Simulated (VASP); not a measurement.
# HBr (Fmmm) in VASP: single point with PBEsol

Aim: the single point of HBr with PBEsol.

Everything below comes from runs of VASP 6.6.1. Logs are shortened: lines on timing, memory, paths and dates and some standing lists are left out, and cuts for length are marked.

## (1) The cell of the first run

The structure is orthorhombic, space group Fmmm (No. 69). The conventional cell has a = 5.555 Å, b = 5.640 Å, c = 6.063 Å, α = 90.00°, β = 90.00°, γ = 90.00°. Within 3.7 Å of H (site symmetry mmm) lie 6 Br at 2.78 to 3.03 Å. Within 3.7 Å of Br (site symmetry mmm) lie 6 H at 2.78 to 3.03 Å.

## (2) Single point, PBEsol

The input, INCAR:

```
PREC = Accurate
ENCUT = 500
EDIFF = 1E-6
ISMEAR = 0
SIGMA = 0.05
LREAL = False
LASPH = True
NELM = 120
ALGO = Normal
ISIF = 2
LWAVE = False
LCHARG = False
GGA = PS
NBANDS = 11
GGA_COMPAT = False
```

The input, KPOINTS:

```
regular mesh
0
Gamma
  10 10 10
```

The input, POSCAR:

```
HBr
1.0
    0.0000000000      2.8200009768      3.0315010501
    2.7775009621      0.0000000000      3.0315010501
    2.7775009621      2.8200009768      0.0000000000
H Br
1 1
Direct
    0.0000000000      0.0000000000      0.0000000000
    0.5000000000      0.5000000000      0.5000000000
```

Potentials or basis: VASP PAW PBE potentials, release 64 (H, Br).

The run is started by

```sh
$ cat potpaw_PBE.64/H/POTCAR potpaw_PBE.64/Br/POTCAR > POTCAR
$ mpirun -np 1 vasp_std > vasp.out
```

OUTCAR:

```text
PREC = Accurate
   ENCUT = 500
   EDIFF = 1E-6
   ISMEAR = 0
   LREAL = False
   LASPH = True
   NELM = 120
   ISIF = 2
   GGA = PS

 ion  position               nearest neighbor table
   1  0.000  0.000  0.000-
   2  0.500  0.500  0.500-

  LATTYP: Found a face centered orthorhombic cell.
 ALAT       =     5.5550019242
 B/A-ratio  =     1.0153015301
 C/A-ratio  =     1.0914491449

  Lattice vectors:

 A1 = (   0.0000000000,   2.8200009768,   3.0315010501)
 A2 = (   2.7775009621,   0.0000000000,   3.0315010501)
 A3 = (   2.7775009621,   2.8200009768,   0.0000000000)

Analysis of symmetry for initial positions (statically):
=====================================================================
 Subroutine PRICEL returns:
 Original cell was already a primitive cell.

 Routine SETGRP: Setting up the symmetry group for a
 face centered orthorhombic supercell.

 Subroutine GETGRP returns: Found  8 space group operations
 (whereof  8 operations were pure point group operations)
 out of a pool of  8 trial point group operations.

The static configuration has the point symmetry D_2h.

Analysis of symmetry for dynamics (positions and initial velocities):
=====================================================================
 Subroutine PRICEL returns:
 Original cell was already a primitive cell.

 Routine SETGRP: Setting up the symmetry group for a
 face centered orthorhombic supercell.

 Subroutine GETGRP returns: Found  8 space group operations
 (whereof  8 operations were pure point group operations)
 out of a pool of  8 trial point group operations.

The dynamic configuration has the point symmetry D_2h.

 Subroutine INISYM returns: Found  8 space group operations
 (whereof  8 operations are pure point group operations),
 and found     1 'primitive' translations

----------------------------------------------------------------------------------------

                                     Primitive cell

  volume of cell :      47.4888

  direct lattice vectors                    reciprocal lattice vectors
     0.000000000  2.820000977  3.031501050    -0.180017939  0.177304903  0.164934794
     2.777500962  0.000000000  3.031501050     0.180017939 -0.177304903  0.164934794
     2.777500962  2.820000977  0.000000000     0.180017939  0.177304903 -0.164934794

  length of vectors
     4.140338649  4.111509481  3.958145665     0.301739910  0.301739910  0.301739910

  position of ions in fractional coordinates (direct lattice)
     0.000000000  0.000000000  0.000000000
     0.500000000  0.500000000  0.500000000
[... 80 lines left out ...]
   NSW    =      0    number of steps for IOM
   IBRION =     -1    ionic relax: 0-MD 1-quasi-New 2-CG
   NFREE  =      0    steps in history (QN), initial steepest desc. (CG)
   ISIF   =      2    stress and relaxation
   ISYM   =      2    0-nonsym 1-usesym 2-fastsym
   POTIM  = 0.5000    time-step for ionic-motion
   TEBEG  =    0.0;   TEEND  =   0.0 temperature during run
   PSTRESS=    0.0 pullay stress
   NELECT =       8.0000    total number of electrons
   NUPDOWN=      -1.0000    fix difference up-down
   EMIN   =  10.00;   EMAX   =-10.00  energy-range for DOS
   EFERMI =   0.00;   METHOD = LEGACY
   ISMEAR =     0;   SIGMA  =   0.05  broadening in eV -4-tet -1-fermi 0-gaus
   EFERMI_NEDOS =   21; number of points for ismear=-14 and -15
   IALGO  =     38    algorithm
   IMIX   =      4    mixing-type and parameters
     AMIX     =   0.40;   BMIX     =  1.00
     AMIX_MAG =   1.60;   BMIX_MAG =  1.00
  volume/ion in A,a.u.               =      23.74       160.24
  Fermi-wavevector in a.u.,A,eV,Ry     =   0.904151  1.708598 11.122620  0.817490
  Thomas-Fermi vector in A             =   2.027563
   LORBIT       =      0    0 simple, 1 ext, 2 COOP (PROOUT), +10 PAW based schemes
   GGA     = PS    functional components
   LHFCALC =     F    Hartree Fock is set to
   AEXX    =    0.0000 exact exchange contribution
   IVDW    =     0    specifies the selected vdW correction
   LEPSILON=     F    determine dielectric tensor
   LRPA    =     F    only Hartree local field effects (RPA)
 non-spin polarized calculation
 Gauss-broadening in eV      SIGMA  =   0.05
  energy-cutoff  :      500.00
  volume of cell :       47.49
 maximum number of plane-waves:      1222
   NGX = 15   NGY = 15   NGZ = 15

 number of electron       8.0000000 magnetization

 Free energy of the ion-electron system (eV)
  ---------------------------------------------------
  ext. energy  EPLUGINS =         0.00000000
  ---------------------------------------------------
  free energy    TOTEN  =        -2.81279771 eV

  energy without entropy =       -2.81119515  energy(sigma->0) =       -2.81199643

 E-fermi :  -2.0168     XC(G=0):  -7.7770

 val. band max:       -2.0170778249   @ k =   0.1000   0.0000   0.1000
 cond. band min:      -2.0077843871   @ k =   0.0000   0.4000   0.4000
 fundamental gap:      0.0092934377
 Fermi energy:        -2.0167646701

 k-point     1 :       0.0000    0.0000    0.0000
  band No.  band energies     occupation
      1     -15.3478      2.00000
      2      -2.5185      2.00000
      3      -2.0694      1.86341
      4      -2.0302      1.29615
      5      -1.9528      0.07050
      6       7.7442      0.00000
      7       8.8605      0.00000
      8       9.3973      0.00000
      9       9.5020      0.00000
     10      11.4208      0.00000
     11      11.7516      0.00000
[... 309 lines left out ...]
 k-point    24 :       0.4000    0.3000    0.0000
  band No.  band energies     occupation
      1     -15.0480      2.00000
      2      -4.0658      2.00000
      3      -2.7786      2.00000
      4      -2.4897      2.00000
      5      -1.5438      0.00000
      6       6.8297      0.00000
      7       7.7916      0.00000
      8      10.4564      0.00000
      9      10.8019      0.00000
     10      12.0950      0.00000
     11      13.8101      0.00000

 [... further k-points ...]
[... 5 lines left out ...]
  --------------------------------------------------------------------------------------
  -------------------------------------------------------------------------------------
  Total       -3.1840908     -2.8075994     -1.5689764      0.0000000      0.0000000      0.0000000
  in kB     -107.4248677    -94.7228012    -52.9341311      0.0000000      0.0000000      0.0000000
  external PRESSURE =     -85.0272667 kB  Pullay stress =       0.0000000 kB

 VOLUME and BASIS-vectors are now :
 -----------------------------------------------------------------------------
  energy-cutoff  :      500.00
  volume of cell :       47.49
      direct lattice vectors                 reciprocal lattice vectors
     0.000000000  2.820000977  3.031501050    -0.180017939  0.177304903  0.164934794
     2.777500962  0.000000000  3.031501050     0.180017939 -0.177304903  0.164934794
     2.777500962  2.820000977  0.000000000     0.180017939  0.177304903 -0.164934794

 POSITION                                       TOTAL-FORCE (eV/Angst)
 -----------------------------------------------------------------------------------
      0.00000      0.00000      0.00000         0.000000      0.000000      0.000000
      2.77750      2.82000      3.03150         0.000000     -0.000000      0.000000
 -----------------------------------------------------------------------------------
    total drift:                               -0.000000     -0.000000      0.000000

  FREE ENERGIE OF THE ION-ELECTRON SYSTEM (eV)
  ---------------------------------------------------
  free  energy   TOTEN  =        -2.8127977094 eV

  energy  without entropy=       -2.8111951538  energy(sigma->0) =       -2.81199643
```

OSZICAR:

```text
N       E                     dE             d eps       ncg     rms          rms(c)
DAV:   1     0.283535291496E+02    0.28354E+02   -0.28567E+03  3762   0.532E+02
DAV:   2    -0.100980757758E+01   -0.29363E+02   -0.28079E+02  4493   0.930E+01
DAV:   3    -0.305233424373E+01   -0.20425E+01   -0.20200E+01  4614   0.272E+01
DAV:   4    -0.306387208645E+01   -0.11538E-01   -0.11537E-01  4314   0.241E+00
DAV:   5    -0.306392553042E+01   -0.53444E-04   -0.53444E-04  4630   0.167E-01    0.315E+00
DAV:   6    -0.282734723666E+01    0.23658E+00   -0.16500E+00  4300   0.229E+00    0.122E+00
DAV:   7    -0.281589941730E+01    0.11448E-01   -0.55224E-02  4044   0.807E-01    0.787E-01
DAV:   8    -0.281351062431E+01    0.23888E-02   -0.26125E-02  4198   0.595E-01    0.286E-01
DAV:   9    -0.281339801394E+01    0.11261E-03   -0.38424E-04  4320   0.107E-01    0.273E-01
DAV:  10    -0.281281735714E+01    0.58066E-03   -0.17189E-03  4118   0.934E-02    0.117E-01
DAV:  11    -0.281280271080E+01    0.14646E-04   -0.56969E-05  4281   0.395E-02    0.433E-02
DAV:  12    -0.281279121636E+01    0.11494E-04   -0.20697E-04  4105   0.280E-02    0.287E-02
DAV:  13    -0.281279457024E+01   -0.33539E-05   -0.11812E-05  4032   0.117E-02    0.151E-02
DAV:  14    -0.281279709361E+01   -0.25234E-05   -0.10395E-06  3720   0.583E-03    0.834E-03
DAV:  15    -0.281279770938E+01   -0.61577E-06   -0.16673E-06  3713   0.460E-03
   1 F= -.28127977E+01 E0= -.28119964E+01  d E =-.160256E-02
```

stdout:

```text
POSCAR found type information on POSCAR H Br
 POSCAR found :  2 types and       2 ions
 scaLAPACK will be used
 -----------------------------------------------------------------------------
|                                                                             |
|                                                                             |
|     You enforced a specific xc type in the INCAR file but a different       |
|     I HOPE YOU KNOW WHAT YOU ARE DOING!                                     |
|                                                                             |
 -----------------------------------------------------------------------------

 LDA part: xc-table for (Slater+PW92), standard interpolation
 POSCAR, INCAR and KPOINTS ok, starting setup
 FFT: planning ... GRIDC
 FFT: planning ... GRID_SOFT
 FFT: planning ... GRID
 WAVECAR not read
 entering main loop
```

Run time: 61 s. Hardware: 1 thread of Intel Xeon 8481C, shared host; peak memory 0.23 GiB.

Results:

```yaml
Free_energy: -2.8128 eV
Pressure: -8.5 GPa
Band_gap_on_the_k_mesh: zero (bands 4 and 5 overlap by 0.58 eV)
```

Caveat: the stress differs along the axes, from -11 to -5 GPa; the PAW data sets were made with another functional, which shifts forces and pressure a little.
